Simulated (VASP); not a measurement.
# ZrSi7 (Pm-3m) in VASP: further runs

The runs below take ZrSi7 through single point, relaxation of cell and atoms, with PBE.

Everything below comes from runs of VASP 6.6.1. Logs are shortened: lines on timing, memory, paths and dates and some standing lists are left out, and cuts for length are marked.

## Step 1: The cell of the first run

Symmetry: Pm-3m, No. 221, cubic system. The conventional cell has a = 5.194 Å, b = 5.194 Å, c = 5.194 Å, α = 90.00°, β = 90.00°, γ = 90.00°. Within 3.4 Å of Zr (site symmetry m-3m) lie 6 Si at 2.60 Å. Si (site symmetry 4/mmm) has 2 Zr at 2.60 Å and 4 Si at 2.60 Å within 3.4 Å. Si (site symmetry 4/mmm) has 6 Si at 2.60 Å within 3.4 Å. Within 3.4 Å of Si (site symmetry m-3m) lie 6 Si at 2.60 Å.

## Step 2: Single point, PBE

INCAR

```
ALGO     = Normal         # electronic algorithm
EDIFF    = 1E-6           # SCF threshold, eV
ENCUT    = 500            # plane-wave cutoff, eV
GGA      = PE             # functional
GGA_COMPAT= False        
ISIF     = 2              # what is computed and relaxed
ISMEAR   = 0              # smearing method
LASPH    = True           # aspherical terms in the spheres
LCHARG   = False          # write CHGCAR
LREAL    = False          # projectors in reciprocal space
LWAVE    = False          # write WAVECAR
NBANDS   = 30             # bands
NELM     = 120            # most SCF steps
PREC     = Accurate       # precision mode
SIGMA    = 0.2            # smearing width, eV
```

KPOINTS

```
k-points
0
Gamma
  3 3 3
```

POSCAR

```
ZrSi7
1.0
    5.1944231174      0.0000000000      0.0000000000
    0.0000000000      5.1944231174      0.0000000000
    0.0000000000      0.0000000000      5.1944231174
Zr Si
1 7
Direct
    0.0000000000      0.0000000000      0.0000000000
    0.5000000000      0.0000000000      0.0000000000
    0.5000000000      0.0000000000      0.5000000000
    0.5000000000      0.5000000000      0.5000000000
    0.0000000000      0.5000000000      0.5000000000
    0.5000000000      0.5000000000      0.0000000000
    0.0000000000      0.5000000000      0.0000000000
    0.0000000000      0.0000000000      0.5000000000
```

Potentials or basis: VASP PAW PBE potentials, release 64 (Zr_sv, Si).

The run is started by

```bash
cat potpaw_PBE.64/Zr_sv/POTCAR potpaw_PBE.64/Si/POTCAR > POTCAR
mpirun -np 1 vasp_std > vasp.out
```

OUTCAR:

```text
EDIFF = 1E-6
   ENCUT = 500
   GGA = PE
   ISIF = 2
   ISMEAR = 0
   LASPH = True
   LREAL = False
   NELM = 120
   PREC = Accurate

 ion  position               nearest neighbor table
   1  0.000  0.000  0.000-   2 2.60   7 2.60   8 2.60   8 2.60   7 2.60   2 2.60
   2  0.500  0.000  0.000-   1 2.60   3 2.60   6 2.60   3 2.60   6 2.60   1 2.60
   3  0.500  0.000  0.500-   2 2.60   4 2.60   8 2.60   2 2.60   4 2.60   8 2.60
   4  0.500  0.500  0.500-   3 2.60   5 2.60   6 2.60   6 2.60   3 2.60   5 2.60
   5  0.000  0.500  0.500-   4 2.60   7 2.60   8 2.60   7 2.60   8 2.60   4 2.60
   6  0.500  0.500  0.000-   2 2.60   4 2.60   7 2.60   4 2.60   2 2.60   7 2.60
   7  0.000  0.500  0.000-   1 2.60   5 2.60   6 2.60   5 2.60   1 2.60   6 2.60
   8  0.000  0.000  0.500-   1 2.60   3 2.60   5 2.60   1 2.60   5 2.60   3 2.60

  LATTYP: Found a simple cubic cell.
 ALAT       =     5.1944231174

  Lattice vectors:

 A1 = (   5.1944231174,   0.0000000000,   0.0000000000)
 A2 = (   0.0000000000,   5.1944231174,   0.0000000000)
 A3 = (   0.0000000000,   0.0000000000,   5.1944231174)

Analysis of symmetry for initial positions (statically):
=====================================================================
 Subroutine PRICEL returns:
 Original cell was already a primitive cell.

 Routine SETGRP: Setting up the symmetry group for a
 simple cubic supercell.

 Subroutine GETGRP returns: Found 48 space group operations
 (whereof 48 operations were pure point group operations)
 out of a pool of 48 trial point group operations.

The static configuration has the point symmetry O_h .

Analysis of symmetry for dynamics (positions and initial velocities):
=====================================================================
 Subroutine PRICEL returns:
 Original cell was already a primitive cell.

 Routine SETGRP: Setting up the symmetry group for a
 simple cubic supercell.

 Subroutine GETGRP returns: Found 48 space group operations
 (whereof 48 operations were pure point group operations)
 out of a pool of 48 trial point group operations.

The dynamic configuration has the point symmetry O_h .

 Subroutine INISYM returns: Found 48 space group operations
 (whereof 48 operations are pure point group operations),
 and found     1 'primitive' translations

----------------------------------------------------------------------------------------

                                     Primitive cell

  volume of cell :     140.1561

  direct lattice vectors                    reciprocal lattice vectors
     5.194423117  0.000000000  0.000000000     0.192514159  0.000000000  0.000000000
     0.000000000  5.194423117  0.000000000     0.000000000  0.192514159  0.000000000
     0.000000000  0.000000000  5.194423117     0.000000000  0.000000000  0.192514159

  length of vectors
     5.194423117  5.194423117  5.194423117     0.192514159  0.192514159  0.192514159

  position of ions in fractional coordinates (direct lattice)
     0.000000000  0.000000000  0.000000000
     0.500000000  0.000000000  0.000000000
     0.500000000  0.000000000  0.500000000
     0.500000000  0.500000000  0.500000000
     0.000000000  0.500000000  0.500000000
     0.500000000  0.500000000  0.000000000
     0.000000000  0.500000000  0.000000000
     0.000000000  0.000000000  0.500000000

  ion indices of the primitive-cell ions
   primitive index   ion index
                 1           1
                 2           2
                 3           3
                 4           4
                 5           5
                 6           6
                 7           7
                 8           8

----------------------------------------------------------------------------------------

 KPOINTS: k-points

Automatic generation of k-mesh.
 Grid dimensions read from file:
 generate k-points for:    3    3    3

 Generating k-lattice:

  Cartesian coordinates                     Fractional coordinates (reciprocal lattice)
     0.064171386  0.000000000  0.000000000     0.333333333  0.000000000  0.000000000
     0.000000000  0.064171386  0.000000000     0.000000000  0.333333333  0.000000000
     0.000000000  0.000000000  0.064171386     0.000000000  0.000000000  0.333333333

  Length of vectors
     0.064171386  0.064171386  0.064171386

  Shift w.r.t. Gamma in fractional coordinates (k-lattice)
     0.000000000  0.000000000  0.000000000

 Subroutine IBZKPT returns following result:
 ===========================================

 Found      4 irreducible k-points:

 Following reciprocal coordinates:
            Coordinates               Weight
  0.000000  0.000000  0.000000      1.000000
  0.333333  0.000000  0.000000      6.000000
  0.333333  0.333333  0.000000     12.000000
  0.333333  0.333333  0.333333      8.000000
   k-points           NKPTS =      4   k-points in BZ     NKDIM =      4   number of bands    NBANDS=     30
   number of dos      NEDOS =    301   number of ions     NIONS =      8
   total plane-waves  NPLWV =  64000
   dimension x,y,z NGX =    40 NGY =   40 NGZ =   40
   dimension x,y,z NGXF=    80 NGYF=   80 NGZF=   80
   ions per type =               1   7
   NGX,Y,Z   is equivalent  to a cutoff of  12.80, 12.80, 12.80 a.u.
   NGXF,Y,Z  is equivalent  to a cutoff of  25.60, 25.60, 25.60 a.u.
 SYSTEM =  unknown system
   PREC   = accura    normal or accurate (medium, high low for compatibility)
   ISTART =      0    job   : 0-new  1-cont  2-samecut
   ICHARG =      2    charge: 1-file 2-atom 10-const
   ISPIN  =      1    spin polarized calculation?
   LNONCOLLINEAR =      F non collinear calculations
   LSORBIT =      F    spin-orbit coupling
   LASPH  =      T    aspherical Exc in radial PAW
   ENCUT  =  500.0 eV  36.75 Ry    6.06 a.u.   9.47  9.47  9.47*2*pi/ulx,y,z
   NELM   =    120;   NELMIN=  2; NELMDL= -5     # of ELM steps
   EDIFF  = 0.1E-05   stopping-criterion for ELM
   LREAL  =      F    real-space projection
   EDIFFG = 0.1E-04   stopping-criterion for IOM
   NSW    =      0    number of steps for IOM
   IBRION =     -1    ionic relax: 0-MD 1-quasi-New 2-CG
   NFREE  =      0    steps in history (QN), initial steepest desc. (CG)
   ISIF   =      2    stress and relaxation
   ISYM   =      2    0-nonsym 1-usesym 2-fastsym
   POTIM  = 0.5000    time-step for ionic-motion
   TEBEG  =    0.0;   TEEND  =   0.0 temperature during run
   PSTRESS=    0.0 pullay stress
   NELECT =      40.0000    total number of electrons
   NUPDOWN=      -1.0000    fix difference up-down
   EMIN   =  10.00;   EMAX   =-10.00  energy-range for DOS
   EFERMI =   0.00;   METHOD = LEGACY
   ISMEAR =     0;   SIGMA  =   0.20  broadening in eV -4-tet -1-fermi 0-gaus
   EFERMI_NEDOS =   21; number of points for ismear=-14 and -15
   IALGO  =     38    algorithm
   IMIX   =      4    mixing-type and parameters
     AMIX     =   0.40;   BMIX     =  1.00
     AMIX_MAG =   1.60;   BMIX_MAG =  1.00
  volume/ion in A,a.u.               =      17.52       118.23
  Fermi-wavevector in a.u.,A,eV,Ry     =   1.077848  2.036837 15.806653  1.161756
  Thomas-Fermi vector in A             =   2.213771
   LORBIT       =      0    0 simple, 1 ext, 2 COOP (PROOUT), +10 PAW based schemes
   GGA     = PE    functional components
   LHFCALC =     F    Hartree Fock is set to
   AEXX    =    0.0000 exact exchange contribution
   IVDW    =     0    specifies the selected vdW correction
   LEPSILON=     F    determine dielectric tensor
   LRPA    =     F    only Hartree local field effects (RPA)
 non-spin polarized calculation
 Gauss-broadening in eV      SIGMA  =   0.20
  energy-cutoff  :      500.00
  volume of cell :      140.16
 maximum number of plane-waves:      3575
 NGX is ok and might be reduce to    40

 number of electron      39.9999996 magnetization

 Free energy of the ion-electron system (eV)
  ---------------------------------------------------
  ext. energy  EPLUGINS =         0.00000000
  ---------------------------------------------------
  free energy    TOTEN  =       -43.99078759 eV

  energy without entropy =      -43.85643722  energy(sigma->0) =      -43.92361240

 E-fermi :   7.8680     XC(G=0): -10.5818

 val. band max:        7.8461118466   @ k =   0.3333   0.3333   0.0000
 cond. band min:       7.8817450186   @ k =   0.3333   0.3333   0.0000
 fundamental gap:      0.0356331719
 Fermi energy:         7.8679686614

 k-point     1 :       0.0000    0.0000    0.0000
  band No.  band energies     occupation
      1     -40.4251      2.00000
      2     -18.5961      2.00000
      3     -18.5961      2.00000
      4     -18.5961      2.00000
      5      -4.2331      2.00000
      6      -0.6842      2.00000
      7      -0.6842      2.00000
      8       1.2121      2.00000
      9       2.3703      2.00000
     10       2.3703      2.00000
     11       2.3703      2.00000
     12       3.7813      2.00000
     13       3.7813      2.00000
     14       5.1745      2.00000
     15       5.1745      2.00000
     16       5.1745      2.00000
     17       6.6342      2.00000
     18       6.6342      2.00000
     19       6.6342      2.00000
     20       7.6477      1.88060
     21       7.6477      1.88060
     22       7.6477      1.88060
     23       7.9368      0.62653
     24       9.8567      0.00000
     25       9.8567      0.00000
     26       9.8567      0.00000
     27      10.9169      0.00000
     28      10.9169      0.00000
     29      11.7358      0.00000
     30      11.7358      0.00000

 k-point     2 :       0.3333    0.0000    0.0000
  band No.  band energies     occupation
      1     -40.4249      2.00000
      2     -18.6041      2.00000
      3     -18.5958      2.00000
      4     -18.5958      2.00000
      5      -3.6581      2.00000
      6      -1.9657      2.00000
      7      -0.1248      2.00000
      8       1.1053      2.00000
      9       1.6303      2.00000
     10       2.7097      2.00000
     11       2.7097      2.00000
     12       3.4894      2.00000
     13       4.2765      2.00000
     14       4.2765      2.00000
     15       4.5719      2.00000
     16       6.1285      2.00000
     17       6.2398      2.00000
     18       6.2398      2.00000
     19       7.0396      2.00000
     20       7.8389      1.16260
     21       8.1695      0.03299
     22       8.4495      0.00004
     23       8.4495      0.00004
     24      10.0238      0.00000
     25      10.0238      0.00000
     26      10.6189      0.00000
     27      10.9143      0.00000
     28      10.9431      0.00000
     29      11.1022      0.00000
     30      12.9642      0.00000

 k-point     3 :       0.3333    0.3333    0.0000
  band No.  band energies     occupation
      1     -40.4248      2.00000
      2     -18.6038      2.00000
      3     -18.6038      2.00000
      4     -18.5956      2.00000
      5      -3.0955      2.00000
      6      -1.5684      2.00000
      7      -1.2183      2.00000
      8       0.2193      2.00000
      9       1.3410      2.00000
     10       2.6534      2.00000
     11       3.1218      2.00000
     12       3.4053      2.00000
     13       4.0688      2.00000
     14       5.1521      2.00000
     15       5.1983      2.00000
     16       5.5407      2.00000
     17       6.1255      2.00000
     18       6.4501      2.00000
     19       7.2785      1.99997
     20       7.8461      1.12282
     21       7.8817      0.92240
     22       9.2884      0.00000
     23       9.7652      0.00000
     24       9.9285      0.00000
     25      10.0980      0.00000
     26      10.6068      0.00000
     27      10.7041      0.00000
     28      11.3548      0.00000
     29      12.1298      0.00000
     30      12.1846      0.00000

 k-point     4 :       0.3333    0.3333    0.3333
  band No.  band energies     occupation
      1     -40.4246      2.00000
      2     -18.6035      2.00000
      3     -18.6034      2.00000
      4     -18.6034      2.00000
      5      -2.5421      2.00000
      6      -1.0470      2.00000
      7      -1.0470      2.00000
      8      -0.3412      2.00000
      9       0.6289      2.00000
     10       0.6289      2.00000
     11       1.6550      2.00000
     12       4.7782      2.00000
     13       5.4801      2.00000
     14       5.4801      2.00000
     15       6.3429      2.00000
     16       6.7315      2.00000
     17       6.7315      2.00000
     18       6.7935      2.00000
     19       7.0432      2.00000
     20       7.0432      2.00000
     21       8.3349      0.00096
     22       8.3349      0.00096
     23       9.8040      0.00000
     24      10.2011      0.00000
     25      10.2011      0.00000
     26      10.8154      0.00000
     27      11.2599      0.00000
     28      11.2599      0.00000
     29      11.4809      0.00000
     30      12.7778      0.00000

------------------------ aborting loop because EDIFF is reached ----------------------------------------

  FORCE on cell =-STRESS in cart. coord.  units (eV):
  Direction    XX          YY          ZZ          XY          YZ          ZX
  --------------------------------------------------------------------------------------
  -------------------------------------------------------------------------------------
  Total        0.0975512      0.0975512      0.0975512     -0.0000000      0.0000000     -0.0000000
  in kB        1.1151449      1.1151449      1.1151449     -0.0000000      0.0000000     -0.0000000
  external PRESSURE =       1.1151449 kB  Pullay stress =       0.0000000 kB

 VOLUME and BASIS-vectors are now :
 -----------------------------------------------------------------------------
  energy-cutoff  :      500.00
  volume of cell :      140.16
      direct lattice vectors                 reciprocal lattice vectors
     5.194423117  0.000000000  0.000000000     0.192514159  0.000000000  0.000000000
     0.000000000  5.194423117  0.000000000     0.000000000  0.192514159  0.000000000
     0.000000000  0.000000000  5.194423117     0.000000000  0.000000000  0.192514159

 POSITION                                       TOTAL-FORCE (eV/Angst)
 -----------------------------------------------------------------------------------
      0.00000      0.00000      0.00000         0.000000      0.000000      0.000000
      2.59721      0.00000      0.00000         0.000000      0.000000      0.000000
      2.59721      0.00000      2.59721         0.000000      0.000000      0.000000
      2.59721      2.59721      2.59721         0.000000      0.000000      0.000000
      0.00000      2.59721      2.59721         0.000000      0.000000      0.000000
      2.59721      2.59721      0.00000         0.000000      0.000000      0.000000
      0.00000      2.59721      0.00000         0.000000      0.000000      0.000000
      0.00000      0.00000      2.59721         0.000000      0.000000      0.000000
 -----------------------------------------------------------------------------------
    total drift:                               -0.000000      0.000000      0.000000

  FREE ENERGIE OF THE ION-ELECTRON SYSTEM (eV)
  ---------------------------------------------------
  free  energy   TOTEN  =       -43.9907875920 eV

  energy  without entropy=      -43.8564372158  energy(sigma->0) =      -43.92361240
```

Run time: 28 s. Hardware: 1 thread of Intel Xeon 8481C, shared host; peak memory 0.23 GiB.

What came out:

```
Free energy            : -43.9908 eV
Pressure               : 0.1 GPa
Band gap on the k mesh : zero (bands 20 and 21 overlap by 0.20 eV)
```

Caveat: the k points lie up to 0.40 Å⁻¹ apart.

## Step 3: Relaxation of cell and atoms, PBE

This run uses another cell than the first one, of 18.08 Å³/atom.

INCAR

```
PREC     = Accurate       # precision mode
ENCUT    = 500            # plane-wave cutoff, eV
EDIFF    = 1E-7           # SCF threshold, eV
ISMEAR   = 0              # smearing method
SIGMA    = 0.2            # smearing width, eV
LREAL    = False          # projectors in reciprocal space
LASPH    = True           # aspherical terms in the spheres
NELM     = 120            # most SCF steps
ALGO     = Normal         # electronic algorithm
ISIF     = 3              # what is computed and relaxed
LWAVE    = False          # write WAVECAR
LCHARG   = False          # write CHGCAR
GGA      = PE             # functional
IBRION   = 2              # ionic algorithm
NSW      = 36             # ionic steps
EDIFFG   = -0.08          # ionic threshold
GGA_COMPAT= False        
NELMIN   = 4
```

KPOINTS

```
Automatic mesh
0
Gamma
  3 3 3
```

POSCAR

```
ZrSi7
1.0
    5.2496343600      0.0000000000      0.0000000000
    0.0000000000      5.2496343600      0.0000000000
    0.0000000000      0.0000000000      5.2496343600
Zr Si
1 7
Direct
    0.0000000000      0.0000000000      0.0000000000
    0.6594553800      0.0000000000      0.0000000000
    0.3405446200      0.0000000000      0.0000000000
    0.0000000000      0.6594553800      0.0000000000
    0.0000000000      0.3405446200      0.0000000000
    0.0000000000      0.0000000000      0.6594553800
    0.0000000000      0.0000000000      0.3405446200
    0.5000000000      0.5000000000      0.5000000000
```

Potentials or basis: VASP PAW PBE potentials, release 64 (Zr_sv, Si).

The run is started by

```bash
cat potpaw_PBE.64/Zr_sv/POTCAR potpaw_PBE.64/Si/POTCAR > POTCAR
mpirun -np 1 vasp_std > vasp.out
```

It took 8.2 min on 1 thread of Intel Xeon (Emerald Rapids), shared host; peak memory 0.25 GiB.

Results (log left out):

```
Free energy                           : -32.7753 eV
Relaxed volume                        : 49.20 Å³/atom
Relaxed cell                          : a = 7.328 Å, b = 7.328 Å, c = 7.328 Å, α = 90.00°, β = 90.00°, γ = 90.00°
Space group after relaxing (to 0.1 Å) : Pm-3m (No. 221)
Energy gained by relaxing             : 5205.3 meV/atom
Ionic steps                           : 13
Pressure after relaxing               : -0.1 GPa
Largest force after relaxing          : 0.012 eV/Å
Band gap on the k mesh                : zero (bands 20 and 21 overlap by 0.44 eV)
```

Forces on the atoms (eV/Å):
```
Zr   0.000  0.000  0.000
Si   0.012  0.000  0.000
Si  -0.012  0.000  0.000
Si   0.000  0.012  0.000
Si   0.000 -0.012  0.000
Si   0.000  0.000  0.012
Si   0.000  0.000 -0.012
Si   0.000  0.000  0.000
```

Step by step:
| step | energy change (eV) | largest force (eV/Å) | pressure (GPa) | volume (Å³) |
| --- | --- | --- | --- | --- |
| 1 | 0.0000 | 2.8182 | 117.89 | 144.67 |
| 2 | -35.1665 | 0.0560 | -3.92 | 640.43 |
| 3 | -38.2860 | 4.5346 | 4.15 | 352.04 |
| 4 | -38.6532 | 2.9854 | -0.17 | 430.76 |
| 5 | -38.9127 | 3.3925 | 0.22 | 414.78 |
| 6 | -38.9395 | 3.6747 | 0.87 | 400.13 |
| 7 | -38.9330 | 3.5405 | 0.55 | 407.08 |
| 8 | -41.0824 | 1.3583 | -2.03 | 430.62 |
| 9 | -41.2651 | 0.1629 | -2.26 | 441.39 |
| 10 | -41.2714 | 0.3935 | -2.26 | 439.51 |
| 11 | -41.5202 | 1.1612 | 0.22 | 395.47 |
| 12 | -41.5649 | 0.6235 | -0.59 | 406.79 |
| 13 | -41.6424 | 0.0122 | -0.10 | 393.57 |

Final structure:
```xyz
8
Lattice="7.3284 0.0000 0.0000 0.0000 7.3284 0.0000 0.0000 0.0000 7.3284" Properties=species:S:1:pos:R:3 pbc="T T T"
Zr    7.3284    0.0000    0.0000
Si    4.7697    0.0000    0.0000
Si    2.5586    7.3284    0.0000
Si    7.3284    4.7697    0.0000
Si    7.3284    2.5586    0.0000
Si    7.3284    7.3284    4.7697
Si    7.3284    0.0000    2.5586
Si    3.6642    3.6642    3.6642
```

Levels at points of the mesh, in eV from the Fermi level:
```tsv
k point	band 16	band 17	band 18	band 19	band 20	band 21	band 22	band 23	band 24	band 25
(0.00, 0.00, 0.00)	-1.01	-1.01	-0.70	-0.70	-0.70	-0.42	-0.42	0.28	0.28	0.28
```

Caveat: the k points lie up to 0.29 Å⁻¹ apart in the final cell; the volume moved by over 15 % at a fixed basis, so the end points are rough; the highest band is partly filled, so the run has too few bands.

The gap in the log of VASP goes by the Fermi energy; the results here count the filled bands.